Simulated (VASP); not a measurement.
A run of VASP 6.6.1 is set up as follows.

Contents of INCAR:

```
  AGGAC = 1.0
  AGGAX = 1.0
  ALDAC = 0.0
  ALDAX = 1.0
  ALGO = Normal
  EDIFF = 1E-6
  ENCUT = 1340
  GGA = B5
  GGA_COMPAT = F
  ISIF = 2
  ISMEAR = -1
  LASPH = T
  LCHARG = T
  LELF = T
  LREAL = F
  LVHAR = T
  LWAVE = F
  NBANDS = 28
  NELM = 120
  PREC = Accurate
  SIGMA = 0.05
```

Contents of KPOINTS:

```
k-points
0
Gamma
  7 7 6
```

File POSCAR:

```
SnO
1.0
    3.8638811754      0.0000000000      0.0000000000
    0.0000000000      3.8638811754      0.0000000000
    0.0000000000      0.0000000000      4.9512221655
Sn O
2 2
Direct
    0.5000000000      0.0000000000      0.7646261400
    0.0000000000      0.5000000000      0.2353738600
    0.0000000000      0.0000000000      0.0000000000
    0.5000000000      0.5000000000      0.0000000000
```

Potentials or basis: VASP PAW PBE potentials, release 64 (Sn_d, O_h).

Run with:

```console
$ cat potpaw_PBE.64/Sn_d/POTCAR potpaw_PBE.64/O_h/POTCAR > POTCAR
$ mpirun -np 1 vasp_std > vasp.out
```

Problem. Predict the largest force.

Solution. 0.102 eV/Å.

Problem. Predict the band gap on the k mesh.

Solution. 0.70 eV (least direct gap 2.15 eV).

Forces in eV/Å, atoms in the order of the input:
```
Sn   0.000  0.000 -0.102
Sn   0.000  0.000  0.102
O    0.000  0.000  0.000
O    0.000  0.000  0.000
```

Caveat: semilocal functionals underestimate gaps, and a narrow one can read as zero; the PAW data sets were made with another functional, which shifts forces and pressure a little; spin-orbit coupling is left out, which moves the levels of the heavy elements. A k mesh can miss the band edges.

The BLYP single point behind this (4 atoms in its input) took 2.9 min (wall time) on one MPI rank of Intel Xeon 6975P-C (Granite Rapids). The host was shared with other jobs.
